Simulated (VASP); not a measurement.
# BaTiO3 (Pm-3m) in VASP: single point with PBEsol

Aim: the single point of BaTiO3 with PBEsol.

Program: VASP 6.6.1. These are calculated values, not measurements. Logs are shortened: lines on timing, memory, paths and dates and some standing lists are left out, and cuts for length are marked.

### 1 The cell of the first run

Symmetry: Pm-3m, No. 221, cubic system. Conventional cell: a = 3.970 Å, b = 3.970 Å, c = 3.970 Å, α = 90.00°, β = 90.00°, γ = 90.00°. Ba (site symmetry m-3m) has 12 O at 2.81 Å and 8 Ti at 3.44 Å within 3.7 Å. Within 2.6 Å of Ti (site symmetry m-3m) lie 6 O at 1.99 Å. Within 2.6 Å of O (site symmetry 4/mmm) lie 2 Ti at 1.99 Å.

### 2 Single point, PBEsol

The input, INCAR:

```
SYSTEM = BaTiO3
ALGO     = Normal         ! electronic algorithm
EDIFF    = 1E-6           ! SCF threshold, eV
ENCUT    = 600            ! plane-wave cutoff, eV
GGA      = PS             ! functional
GGA_COMPAT= .False.      
ISIF     = 2              ! what is computed and relaxed
ISMEAR   = 0              ! smearing method
LASPH    = .True.         ! aspherical terms in the spheres
LCHARG   = .True.         ! write CHGCAR
LELF     = .True.         ! ELF
LREAL    = .False.        ! projectors in reciprocal space
LVHAR    = .True.       
LWAVE    = .False.        ! write WAVECAR
NBANDS   = 28             ! bands
NELM     = 120            ! most SCF steps
PREC     = Accurate       ! precision mode
SIGMA    = 0.02           ! smearing width, eV
```

The input, KPOINTS:

```
k-points
0
Gamma
  8 8 8
  0 0 0
```

The input, POSCAR:

```
BaTiO3
1.0
    3.9701864732      0.0000000000      0.0000000000
    0.0000000000      3.9701864732      0.0000000000
    0.0000000000      0.0000000000      3.9701864732
Ba Ti O
1 1 3
Direct
    0.0000000000      0.0000000000      0.0000000000
    0.5000000000      0.5000000000      0.5000000000
    0.5000000000      0.5000000000      0.0000000000
    0.0000000000      0.5000000000      0.5000000000
    0.5000000000      0.0000000000      0.5000000000
```

Potentials or basis: VASP PAW PBE potentials, release 64 (Ba_sv, Ti_sv, O).

The run is started by

```console
> cat potpaw_PBE.64/Ba_sv/POTCAR potpaw_PBE.64/Ti_sv/POTCAR potpaw_PBE.64/O/POTCAR > POTCAR
> mpirun -np 1 vasp_std > vasp.out
```

OUTCAR:

```text
SYSTEM = BaTiO3
   EDIFF = 1E-6
   ENCUT = 600
   GGA = PS
   ISIF = 2
   ISMEAR = 0
   LASPH = .True.
   LREAL = .False.
   NELM = 120
   PREC = Accurate

 ion  position               nearest neighbor table
   1  0.000  0.000  0.000-   3 2.81   4 2.81   5 2.81   4 2.81   5 2.81   3 2.81   4 2.81   4 2.81
                             3 2.81   5 2.81   5 2.81   3 2.81   2 3.44   2 3.44   2 3.44   2 3.44
   2  0.500  0.500  0.500-   3 1.99   4 1.99   5 1.99   3 1.99   5 1.99   4 1.99   1 3.44   1 3.44
                             1 3.44   1 3.44   1 3.44   1 3.44   1 3.44   1 3.44
   3  0.500  0.500  0.000-   2 1.99   2 1.99   1 2.81   1 2.81   1 2.81   1 2.81
   4  0.000  0.500  0.500-   2 1.99   2 1.99   1 2.81   1 2.81   1 2.81   1 2.81
   5  0.500  0.000  0.500-   2 1.99   2 1.99   1 2.81   1 2.81   1 2.81   1 2.81

  LATTYP: Found a simple cubic cell.
 ALAT       =     3.9701864732

  Lattice vectors:

 A1 = (   3.9701864732,   0.0000000000,   0.0000000000)
 A2 = (   0.0000000000,   3.9701864732,   0.0000000000)
 A3 = (   0.0000000000,   0.0000000000,   3.9701864732)

Analysis of symmetry for initial positions (statically):
=====================================================================
 Subroutine PRICEL returns:
 Original cell was already a primitive cell.

 Routine SETGRP: Setting up the symmetry group for a
 simple cubic supercell.

 Subroutine GETGRP returns: Found 48 space group operations
 (whereof 48 operations were pure point group operations)
 out of a pool of 48 trial point group operations.

The static configuration has the point symmetry O_h .

Analysis of symmetry for dynamics (positions and initial velocities):
=====================================================================
 Subroutine PRICEL returns:
 Original cell was already a primitive cell.

 Routine SETGRP: Setting up the symmetry group for a
 simple cubic supercell.

 Subroutine GETGRP returns: Found 48 space group operations
 (whereof 48 operations were pure point group operations)
 out of a pool of 48 trial point group operations.

The dynamic configuration has the point symmetry O_h .

 Subroutine INISYM returns: Found 48 space group operations
 (whereof 48 operations are pure point group operations),
 and found     1 'primitive' translations

----------------------------------------------------------------------------------------

                                     Primitive cell

  volume of cell :      62.5796

  direct lattice vectors                    reciprocal lattice vectors
     3.970186473  0.000000000  0.000000000     0.251877338  0.000000000  0.000000000
     0.000000000  3.970186473  0.000000000     0.000000000  0.251877338  0.000000000
     0.000000000  0.000000000  3.970186473     0.000000000  0.000000000  0.251877338

  length of vectors
     3.970186473  3.970186473  3.970186473     0.251877338  0.251877338  0.251877338

  position of ions in fractional coordinates (direct lattice)
     0.000000000  0.000000000  0.000000000
     0.500000000  0.500000000  0.500000000
     0.500000000  0.500000000  0.000000000
     0.000000000  0.500000000  0.500000000
     0.500000000  0.000000000  0.500000000

  ion indices of the primitive-cell ions
   primitive index   ion index
                 1           1
                 2           2
                 3           3
                 4           4
                 5           5

----------------------------------------------------------------------------------------

 KPOINTS: k-points

Automatic generation of k-mesh.
 Grid dimensions read from file:
 generate k-points for:    8    8    8

 Generating k-lattice:

  Cartesian coordinates                     Fractional coordinates (reciprocal lattice)
     0.031484667  0.000000000  0.000000000     0.125000000  0.000000000  0.000000000
     0.000000000  0.031484667  0.000000000     0.000000000  0.125000000  0.000000000
     0.000000000  0.000000000  0.031484667     0.000000000  0.000000000  0.125000000

  Length of vectors
     0.031484667  0.031484667  0.031484667

  Shift w.r.t. Gamma in fractional coordinates (k-lattice)
     0.000000000  0.000000000  0.000000000

 Subroutine IBZKPT returns following result:
 ===========================================

 Found     35 irreducible k-points:

 Following reciprocal coordinates:
            Coordinates               Weight
  0.000000  0.000000  0.000000      1.000000
  0.125000  0.000000  0.000000      6.000000
  0.250000  0.000000  0.000000      6.000000
  0.375000  0.000000  0.000000      6.000000
  0.500000  0.000000  0.000000      3.000000
  0.125000  0.125000  0.000000     12.000000
[... 16 lines left out ...]
  0.375000  0.375000  0.125000     24.000000
  0.500000  0.375000  0.125000     24.000000
 [... further k-points ...]
   k-points           NKPTS =     35   k-points in BZ     NKDIM =     35   number of bands    NBANDS=     28
   number of dos      NEDOS =    301   number of ions     NIONS =      5
   total plane-waves  NPLWV =  32768
   dimension x,y,z NGX =    32 NGY =   32 NGZ =   32
   dimension x,y,z NGXF=    64 NGYF=   64 NGZF=   64
   ions per type =               1   1   3
   NGX,Y,Z   is equivalent  to a cutoff of  13.40, 13.40, 13.40 a.u.
   NGXF,Y,Z  is equivalent  to a cutoff of  26.80, 26.80, 26.80 a.u.
 SYSTEM =  BaTiO3
   PREC   = accura    normal or accurate (medium, high low for compatibility)
   ISTART =      0    job   : 0-new  1-cont  2-samecut
   ICHARG =      2    charge: 1-file 2-atom 10-const
   ISPIN  =      1    spin polarized calculation?
   LNONCOLLINEAR =      F non collinear calculations
   LSORBIT =      F    spin-orbit coupling
   LASPH  =      T    aspherical Exc in radial PAW
   ENCUT  =  600.0 eV  44.10 Ry    6.64 a.u.   7.93  7.93  7.93*2*pi/ulx,y,z
   NELM   =    120;   NELMIN=  2; NELMDL= -5     # of ELM steps
   EDIFF  = 0.1E-05   stopping-criterion for ELM
   LREAL  =      F    real-space projection
   EDIFFG = 0.1E-04   stopping-criterion for IOM
   NSW    =      0    number of steps for IOM
   IBRION =     -1    ionic relax: 0-MD 1-quasi-New 2-CG
   NFREE  =      0    steps in history (QN), initial steepest desc. (CG)
   ISIF   =      2    stress and relaxation
   ISYM   =      2    0-nonsym 1-usesym 2-fastsym
   POTIM  = 0.5000    time-step for ionic-motion
   TEBEG  =    0.0;   TEEND  =   0.0 temperature during run
   PSTRESS=    0.0 pullay stress
   NELECT =      40.0000    total number of electrons
   NUPDOWN=      -1.0000    fix difference up-down
   EMIN   =  10.00;   EMAX   =-10.00  energy-range for DOS
   EFERMI =   0.00;   METHOD = LEGACY
   ISMEAR =     0;   SIGMA  =   0.02  broadening in eV -4-tet -1-fermi 0-gaus
   EFERMI_NEDOS =   21; number of points for ismear=-14 and -15
   IALGO  =     38    algorithm
   IMIX   =      4    mixing-type and parameters
     AMIX     =   0.40;   BMIX     =  1.00
     AMIX_MAG =   1.60;   BMIX_MAG =  1.00
  volume/ion in A,a.u.               =      12.52        84.46
  Fermi-wavevector in a.u.,A,eV,Ry     =   1.410210  2.664911 27.057817  1.988693
  Thomas-Fermi vector in A             =   2.532187
   LORBIT       =      0    0 simple, 1 ext, 2 COOP (PROOUT), +10 PAW based schemes
   GGA     = PS    functional components
   LHFCALC =     F    Hartree Fock is set to
   AEXX    =    0.0000 exact exchange contribution
   IVDW    =     0    specifies the selected vdW correction
   LEPSILON=     F    determine dielectric tensor
   LRPA    =     F    only Hartree local field effects (RPA)
 non-spin polarized calculation
 Gauss-broadening in eV      SIGMA  =   0.02
  energy-cutoff  :      600.00
  volume of cell :       62.58
 maximum number of plane-waves:      2176
 NGX is ok and might be reduce to    32
   NGX = 15   NGY = 15   NGZ = 15

 number of electron      39.9999981 magnetization

 Free energy of the ion-electron system (eV)
  ---------------------------------------------------
  ext. energy  EPLUGINS =         0.00000000
  ---------------------------------------------------
  free energy    TOTEN  =       -41.98265310 eV

  energy without entropy =      -41.98265310  energy(sigma->0) =      -41.98265310

 E-fermi :   3.9844     XC(G=0): -11.6462

 val. band max:        3.8790921974   @ k =   0.5000   0.5000   0.5000
 cond. band min:       5.6247385376   @ k =   0.0000   0.0000   0.0000
 fundamental gap:      1.7456463402
 Fermi energy:         3.9844261308

 k-point     1 :       0.0000    0.0000    0.0000
  band No.  band energies     occupation
      1     -52.3873      2.00000
      2     -28.7259      2.00000
      3     -28.7259      2.00000
      4     -28.7259      2.00000
      5     -20.8260      2.00000
      6     -12.9908      2.00000
[... 20 lines left out ...]
     27       8.8208      0.00000
     28      11.3371      0.00000

 k-point     2 :       0.1250    0.0000    0.0000
  band No.  band energies     occupation
      1     -52.3871      2.00000
      2     -28.7348      2.00000
      3     -28.7255      2.00000
      4     -28.7255      2.00000
      5     -20.8060      2.00000
      6     -13.0038      2.00000
[... 20 lines left out ...]
     27       9.1441      0.00000
     28      11.7228      0.00000

 k-point     3 :       0.2500    0.0000    0.0000
  band No.  band energies     occupation
      1     -52.3867      2.00000
      2     -28.7564      2.00000
      3     -28.7247      2.00000
      4     -28.7247      2.00000
      5     -20.7568      2.00000
      6     -13.0891      2.00000
[... 20 lines left out ...]
     27       9.9983      0.00000
     28      12.3173      0.00000

 k-point     4 :       0.3750    0.0000    0.0000
  band No.  band energies     occupation
      1     -52.3862      2.00000
      2     -28.7778      2.00000
      3     -28.7238      2.00000
      4     -28.7238      2.00000
      5     -20.7064      2.00000
      6     -13.2178      2.00000
[... 578 lines left out ...]
     27      12.3044      0.00000
     28      12.5021      0.00000

 k-point    23 :       0.3750    0.3750    0.1250
  band No.  band energies     occupation
      1     -52.3851      2.00000
      2     -28.7743      2.00000
      3     -28.7738      2.00000
      4     -28.7305      2.00000
      5     -20.6133      2.00000
      6     -12.7380      2.00000
[... 20 lines left out ...]
     27      12.2343      0.00000
     28      12.8730      0.00000

 k-point    24 :       0.5000    0.3750    0.1250
  band No.  band energies     occupation
      1     -52.3849      2.00000
      2     -28.7826      2.00000
      3     -28.7735      2.00000
      4     -28.7301      2.00000
      5     -20.5994      2.00000
      6     -12.6798      2.00000
[... 20 lines left out ...]
     27      12.1428      0.00000
     28      13.0029      0.00000

 [... further k-points ...]

------------------------ aborting loop because EDIFF is reached ----------------------------------------

  FORCE on cell =-STRESS in cart. coord.  units (eV):
  Direction    XX          YY          ZZ          XY          YZ          ZX
  --------------------------------------------------------------------------------------
  -------------------------------------------------------------------------------------
  Total        0.7088347      0.7088347      0.7088347     -0.0000000      0.0000000     -0.0000000
  in kB       18.1477522     18.1477522     18.1477522     -0.0000000      0.0000000     -0.0000000
  external PRESSURE =      18.1477522 kB  Pullay stress =       0.0000000 kB

 VOLUME and BASIS-vectors are now :
 -----------------------------------------------------------------------------
  energy-cutoff  :      600.00
  volume of cell :       62.58
      direct lattice vectors                 reciprocal lattice vectors
     3.970186473  0.000000000  0.000000000     0.251877338  0.000000000  0.000000000
     0.000000000  3.970186473  0.000000000     0.000000000  0.251877338  0.000000000
     0.000000000  0.000000000  3.970186473     0.000000000  0.000000000  0.251877338

 POSITION                                       TOTAL-FORCE (eV/Angst)
 -----------------------------------------------------------------------------------
      0.00000      0.00000      0.00000         0.000000      0.000000      0.000000
      1.98509      1.98509      1.98509         0.000000      0.000000      0.000000
      1.98509      1.98509      0.00000         0.000000      0.000000      0.000000
      0.00000      1.98509      1.98509         0.000000      0.000000      0.000000
      1.98509      0.00000      1.98509         0.000000      0.000000      0.000000
 -----------------------------------------------------------------------------------
    total drift:                                0.000000     -0.000000     -0.000000

  FREE ENERGIE OF THE ION-ELECTRON SYSTEM (eV)
  ---------------------------------------------------
  free  energy   TOTEN  =       -41.9826530991 eV

  energy  without entropy=      -41.9826530991  energy(sigma->0) =      -41.98265310
```

It took 56 s on 1 thread of Intel Xeon (Emerald Rapids), shared host; peak memory 0.23 GiB.

What came out:

```yaml
Free_energy: -41.9827 eV
Pressure: 1.8 GPa
Band_gap_on_the_k_mesh: 1.75 eV (least direct gap 1.87 eV)
```

Caveat: the PAW data sets were made with another functional, which shifts forces and pressure a little; spin-orbit coupling is left out, which moves the levels of the heavy elements.
